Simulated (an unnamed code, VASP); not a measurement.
# Ga16Sb16H: VASP beside the unnamed code

```
CELL_PARAMETERS angstrom
6.21549 -6.21549 -6.21549
-6.21549 -6.21549 6.21549
-6.21549 6.21549 -6.21549
ATOMIC_POSITIONS crystal
Ga 0.23846 0.23864 0.49278
Ga 0.25352 0.50120 0.25263
Ga 0.25066 0.75023 0.00269
Ga 0.00159 0.25204 0.75360
Ga 0.25186 0.00177 0.75359
Ga 0.00186 0.50119 0.49755
Ga 0.00034 0.75141 0.25295
Ga 0.75006 0.25085 0.00269
Ga 0.00026 0.00043 0.99679
Ga 0.76339 0.50117 0.75519
Ga 0.74844 0.74863 0.50009
Ga 0.50103 0.25368 0.25262
Ga 0.75124 0.00052 0.25295
Ga 0.50100 0.50117 0.99020
Ga 0.50100 0.76358 0.75521
Ga 0.50102 0.00204 0.49756
Sb 0.99799 0.25135 0.50233
Sb 0.00201 0.50114 0.24827
Sb 0.00389 0.75432 0.00526
Sb 0.75078 0.24805 0.75215
Sb 0.99993 0.00011 0.74725
Sb 0.75424 0.50118 0.50142
Sb 0.74823 0.74840 0.24796
Sb 0.50097 0.25392 0.00070
Sb 0.75415 0.00408 0.00527
Sb 0.50092 0.50111 0.71198
Sb 0.50099 0.75442 0.50144
Sb 0.24787 0.24804 0.24832
Sb 0.50096 0.00216 0.24827
Sb 0.25374 0.50114 0.00069
Sb 0.24786 0.75096 0.75214
Sb 0.25118 0.99817 0.50232
H 0.50077 0.50095 0.54382
```

Alike in both runs: functional PBE; k mesh 3 × 3 × 3; occupations gaussian, width 0.1 eV; no spin polarisation.

The unnamed code relaxed the structure, and its values are those at the end. VASP's run is a single point on that final structure, the one shown.

```csv
,VASP,unnamed code
version,VASP 6.6.1,unnamed code
potentials or method,"VASP PAW PBE potentials, release 64 (Ga_d, Sb, H)","scalar-relativistic, plane waves, PAW"
plane-wave cutoff (eV),520,420
valence electrons in the cell,289,449
```

|  | VASP | unnamed code | unnamed code less VASP |
| --- | --- | --- | --- |
| gap on the k mesh at the Fermi level (eV) | none | none | - |
| rms of the force components (eV/Å) | 0.010 | 0.001 | -0.0086 |

A gap of «none» marks a metal or a gap that the smearing closes. The functional is the same, so the differences come from potentials, cutoffs and numerics. VASP's potentials hold 289 valence electrons a cell and the unnamed code's 449, so a difference there can come from the potentials and not from the codes.

Spin-orbit coupling is off throughout.

Cost of the runs:

- unnamed code: 19 min of wall time on 4 threads of a virtual AMD Turin (Zen 5), started by `dft run input.yaml --threads 4 --pin off --max-ram 10240MiB --backend cpu --events-out ev --progress --plain --runs-dir out`.

Each run was timed once on a host shared with other jobs, which can slow it. The unnamed code's time covers its whole relaxation, of 11 steps. The unnamed code was a development build.
